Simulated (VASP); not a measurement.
# InP (I-4m2) in VASP: notebook, part 2 of 3

VASP 6.6.1. Earlier steps stand in the parts before.

**3. Single point, r2SCAN, non-collinear spin, zero start, spin-orbit coupling (uniaxial z strain +3.0%)**

POSCAR

```
InP
1.0
    0.0000000000      2.9537876348      3.0424012639
    2.9537876348      0.0000000000      3.0424012639
    2.9537876348      2.9537876348      0.0000000000
In P
1 1
Direct
    0.0000000000      0.0000000000      0.0000000000
    0.2500000000      0.2500000000      0.2500000000
```

INCAR.step1

```
SYSTEM = InP
PREC = Accurate
ENCUT = 520
ISMEAR = -1
SIGMA = 0.02
LREAL = .FALSE.
LASPH = .TRUE.
NELM = 150
MAGMOM = 0 0 0 0 0 0
LSORBIT = .TRUE.
GGA_COMPAT = .FALSE.
NBANDS = 30
GGA = PE
ALGO = Normal
EDIFF = 1E-4
LWAVE = .TRUE.
LCHARG = .FALSE.
```

INCAR.step2

```
SYSTEM = InP
PREC = Accurate
ENCUT = 520
EDIFF = 1E-7
ISMEAR = -1
SIGMA = 0.02
LREAL = .FALSE.
LASPH = .TRUE.
NELM = 150
ALGO = Normal
ISIF = 2
LWAVE = .FALSE.
LCHARG = .FALSE.
MAGMOM = 0 0 0 0 0 0
LORBIT = 11
LSORBIT = .TRUE.
GGA_COMPAT = .FALSE.
LORBMOM = .TRUE.
METAGGA = R2SCAN
LMIXTAU = .TRUE.
NBANDS = 30
ISTART = 1
```

KPOINTS

```
Automatic mesh
0
G
  8 8 8
  0 0 0
```

Potentials or basis: VASP PAW PBE potentials, release 64 (In_d, P).

The run is started by

```
cat potpaw_PBE.64/In_d/POTCAR potpaw_PBE.64/P/POTCAR > POTCAR
cp INCAR.step1 INCAR
mpirun -np 1 vasp_ncl > vasp.out
cp INCAR.step2 INCAR
mpirun -np 1 vasp_ncl > vasp.out
```

OUTCAR:

```text
SYSTEM = InP
   PREC = Accurate
   ENCUT = 520
   EDIFF = 1E-7
   ISMEAR = -1
   LREAL = .FALSE.
   LASPH = .TRUE.
   NELM = 150
   ISIF = 2
   LORBIT = 11
   LSORBIT = .TRUE.
   METAGGA = R2SCAN
   ISTART = 1

 ion  position               nearest neighbor table
   1  0.000  0.000  0.000-   2 2.58   2 2.58   2 2.58   2 2.58
   2  0.250  0.250  0.250-   1 2.58   1 2.58   1 2.58   1 2.58

  LATTYP: Found a body centered tetragonal cell.
 ALAT       =     4.1772865335
 C/A-ratio  =     1.4566399693

  Lattice vectors:

 A1 = (  -2.9537876348,   0.0000000000,   3.0424012639)
 A2 = (   2.9537876348,   0.0000000000,   3.0424012639)
 A3 = (   0.0000000000,   2.9537876348,  -3.0424012639)

Analysis of symmetry for initial positions (statically):
=====================================================================
 Subroutine PRICEL returns:
 Original cell was already a primitive cell.

 Routine SETGRP: Setting up the symmetry group for a
 body centered tetragonal supercell.

 Subroutine GETGRP returns: Found  8 space group operations
 (whereof  8 operations were pure point group operations)
 out of a pool of 16 trial point group operations.

The static configuration has the point symmetry D_2d.

Analysis of symmetry for dynamics (positions and initial velocities):
=====================================================================
 Subroutine PRICEL returns:
 Original cell was already a primitive cell.

 Routine SETGRP: Setting up the symmetry group for a
 body centered tetragonal supercell.

 Subroutine GETGRP returns: Found  8 space group operations
 (whereof  8 operations were pure point group operations)
 out of a pool of 16 trial point group operations.

The dynamic configuration has the point symmetry D_2d.

Analysis of structural, dynamic, and magnetic symmetry:
=====================================================================
 Subroutine PRICEL returns:
 Original cell was already a primitive cell.

 Routine SETGRP: Setting up the symmetry group for a
 body centered tetragonal supercell.

 Subroutine GETGRP returns: Found  8 space group operations
 (whereof  8 operations were pure point group operations)
 out of a pool of 16 trial point group operations.

The overall configuration has the point symmetry D_2d.

 Subroutine INISYM returns: Found  8 space group operations
 (whereof  8 operations are pure point group operations),
 and found     1 'primitive' translations

----------------------------------------------------------------------------------------

                                     Primitive cell

  volume of cell :      53.0891

  direct lattice vectors                    reciprocal lattice vectors
     0.000000000  2.953787635  3.042401264    -0.169274187  0.169274187  0.164343871
     2.953787635  0.000000000  3.042401264     0.169274187 -0.169274187  0.164343871
     2.953787635  2.953787635  0.000000000     0.169274187  0.169274187 -0.164343871

  length of vectors
     4.240408806  4.240408806  4.177286534     0.290372878  0.290372878  0.290372878

  position of ions in fractional coordinates (direct lattice)
[... 933 lines left out ...]
  Direction    XX          YY          ZZ          XY          YZ          ZX
  --------------------------------------------------------------------------------------
  -------------------------------------------------------------------------------------
  Total       -0.5251992     -0.5251992     -0.9980968      0.0000000      0.0000000     -0.0000000
  in kB      -15.8500138    -15.8500138    -30.1216135      0.0000000      0.0000000     -0.0000000
  external PRESSURE =     -20.6072137 kB  Pullay stress =       0.0000000 kB

 VOLUME and BASIS-vectors are now :
 -----------------------------------------------------------------------------
  energy-cutoff  :      520.00
  volume of cell :       53.09
      direct lattice vectors                 reciprocal lattice vectors
     0.000000000  2.953787635  3.042401264    -0.169274187  0.169274187  0.164343871
     2.953787635  0.000000000  3.042401264     0.169274187 -0.169274187  0.164343871
     2.953787635  2.953787635  0.000000000     0.169274187  0.169274187 -0.164343871

 POSITION                                       TOTAL-FORCE (eV/Angst)
 -----------------------------------------------------------------------------------
      0.00000      0.00000      0.00000         0.000000      0.000000      0.000000
      1.47689      1.47689      1.52120        -0.000000     -0.000000     -0.000000
 -----------------------------------------------------------------------------------
    total drift:                               -0.000000     -0.000000     -0.000000

  FREE ENERGIE OF THE ION-ELECTRON SYSTEM (eV)
  ---------------------------------------------------
  free  energy   TOTEN  =       -32.3161848235 eV

  energy  without entropy=      -32.3161848235  energy(sigma->0) =      -32.31618482

 orbital moment (x)

 # of ion     p       d       tot
 ----------------------------------------
  1        -0.000  -0.000  -0.000
  2         0.000   0.000   0.000
 ----------------------------------------
           -0.000  -0.000  -0.000

 orbital moment (y)

 # of ion     p       d       tot
 ----------------------------------------
  1        -0.000  -0.000  -0.000
  2         0.000   0.000   0.000
 ----------------------------------------
           -0.000  -0.000  -0.000

 orbital moment (z)

 # of ion     p       d       tot
 ----------------------------------------
  1         0.000   0.000   0.000
  2         0.000   0.000   0.000
 ----------------------------------------
            0.000   0.000   0.000

 Spin-Orbit-Coupling matrix elements

 Ion:    1  E_soc:     -0.0663567
 l=   1
     0.0000000    -0.0047966    -0.0047825
    -0.0047966     0.0000000    -0.0047966
    -0.0047825    -0.0047966     0.0000000
 l=   2
     0.0000000    -0.0012812     0.0000000    -0.0012812    -0.0049861
    -0.0012812     0.0000000    -0.0037394    -0.0012831    -0.0012460
     0.0000000    -0.0037394     0.0000000    -0.0037394     0.0000000
    -0.0012812    -0.0012831    -0.0037394     0.0000000    -0.0012460
    -0.0049861    -0.0012460     0.0000000    -0.0012460     0.0000000
 l=   3
     0.0000000     0.0000000     0.0000000     0.0000000     0.0000000     0.0000000     0.0000000
     0.0000000     0.0000000     0.0000000     0.0000000     0.0000000     0.0000000     0.0000000
     0.0000000     0.0000000     0.0000000     0.0000000     0.0000000     0.0000000     0.0000000
     0.0000000     0.0000000     0.0000000     0.0000000     0.0000000     0.0000000     0.0000000
     0.0000000     0.0000000     0.0000000     0.0000000     0.0000000     0.0000000     0.0000000
     0.0000000     0.0000000     0.0000000     0.0000000     0.0000000     0.0000000     0.0000000
     0.0000000     0.0000000     0.0000000     0.0000000     0.0000000     0.0000000     0.0000000

 Ion:    2  E_soc:     -0.0010410
 l=   1
     0.0000000    -0.0001723    -0.0001759
    -0.0001723     0.0000000    -0.0001723
    -0.0001759    -0.0001723     0.0000000
 l=   2
     0.0000000     0.0000000     0.0000000     0.0000000     0.0000000
     0.0000000     0.0000000     0.0000000     0.0000000     0.0000000
     0.0000000     0.0000000     0.0000000     0.0000000     0.0000000
     0.0000000     0.0000000     0.0000000     0.0000000     0.0000000
     0.0000000     0.0000000     0.0000000     0.0000000     0.0000000
 l=   3
     0.0000000     0.0000000     0.0000000     0.0000000     0.0000000     0.0000000     0.0000000
     0.0000000     0.0000000     0.0000000     0.0000000     0.0000000     0.0000000     0.0000000
     0.0000000     0.0000000     0.0000000     0.0000000     0.0000000     0.0000000     0.0000000
     0.0000000     0.0000000     0.0000000     0.0000000     0.0000000     0.0000000     0.0000000
     0.0000000     0.0000000     0.0000000     0.0000000     0.0000000     0.0000000     0.0000000
     0.0000000     0.0000000     0.0000000     0.0000000     0.0000000     0.0000000     0.0000000
     0.0000000     0.0000000     0.0000000     0.0000000     0.0000000     0.0000000     0.0000000

 total charge

# of ion       s       p       d       tot
------------------------------------------
    1        0.814   0.749   9.896  11.459
    2        1.020   1.485   0.000   2.506
--------------------------------------------------
tot          1.834   2.234   9.896  13.964

 magnetization (x)

# of ion       s       p       d       tot
------------------------------------------
    1        0.000  -0.000  -0.000  -0.000
    2       -0.000   0.000   0.000  -0.000
--------------------------------------------------
tot         -0.000  -0.000  -0.000  -0.000

 magnetization (y)

# of ion       s       p       d       tot
------------------------------------------
    1        0.000   0.000   0.000   0.000
    2        0.000   0.000   0.000   0.000
--------------------------------------------------
tot          0.000   0.000   0.000   0.000

 magnetization (z)

# of ion       s       p       d       tot
------------------------------------------
    1       -0.000   0.000   0.000  -0.000
    2        0.000  -0.000   0.000  -0.000
--------------------------------------------------
tot         -0.000  -0.000   0.000  -0.000
```

Run time: 33 min. Hardware: 1 thread of Oxide Virtual Turin-like, shared host; peak memory 0.46 GiB.

What came out:

| Quantity | Value |
| --- | --- |
| Free energy | -32.3162 eV |
| Pressure | -2.1 GPa |
| Net moment | 0.00 μB per cell |
| Valence electrons inside the program's atomic spheres | In 11.46; P 2.51 |

Moments on the atoms (μB; x, y, z):
```
In  0.00 0.00 0.00
P   0.00 0.00 0.00
```

Caveat: the cell differs from its parent crystal (uniaxial z strain +3.0%); the PAW data sets were made with another functional, which shifts forces and pressure a little.

(Part 2 of 3 ends here.)
